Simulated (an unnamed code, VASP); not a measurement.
## One calculation of BaCuGe, two programs

```xyz
3
Lattice="4.2343 0.0000 0.0000 -2.1172 3.6670 0.0000 0.0000 0.0000 5.0455" Properties=species:S:1:pos:R:3 pbc="T T T"
Ba    0.0000    0.0000    0.0000
Cu    0.0000    2.4447    2.5228
Ge    2.1172    1.2223    2.5228
```

Change from the starting cell: shortest bond scaled by 1, crystal datasets.

Alike in both runs: task electric field gradients; functional r2SCAN; k mesh 8 × 8 × 6; occupations fermi-dirac, width 0.05 eV; no spin polarisation.

```csv
,VASP,unnamed code
version,VASP 6.6.1,unnamed code
potentials or method,"VASP PAW PBE potentials, release 64 (Ba_sv, Cu, Ge_d), cutoff 520 eV","all-electron PAW with datasets made for the crystal, scalar-relativistic"
```

|  | VASP | unnamed code | unnamed code less VASP |
| --- | --- | --- | --- |
| pressure (GPa) | 0.0 | -0.4 | -0.40 |
| traceless stress, the component that is largest in VASP (GPa) | -0.09 | -0.11 | -0.016 |
| size of Vzz on the site where it differs most (V/Å²) | 22.9 | 28.2 | +5.37 |

VASP's potentials were made for PBE, not for r2SCAN. The unnamed code ran all-electron here, and VASP with PAW potentials.

Spin-orbit coupling is off throughout.

Run times:

- unnamed code: 93 s of wall time on 1 thread of an Intel Xeon Platinum 8175M (Skylake/Cascade Lake), started by `dft run input.yaml --threads 1 --pin off --max-ram 3072MiB --backend cpu --events-out ev --progress --plain --runs-dir out`.

Each run was timed once on a shared host, so it is rough. A time includes anything else that the run computed. The unnamed code was a development build. These times show the scale of the cost.
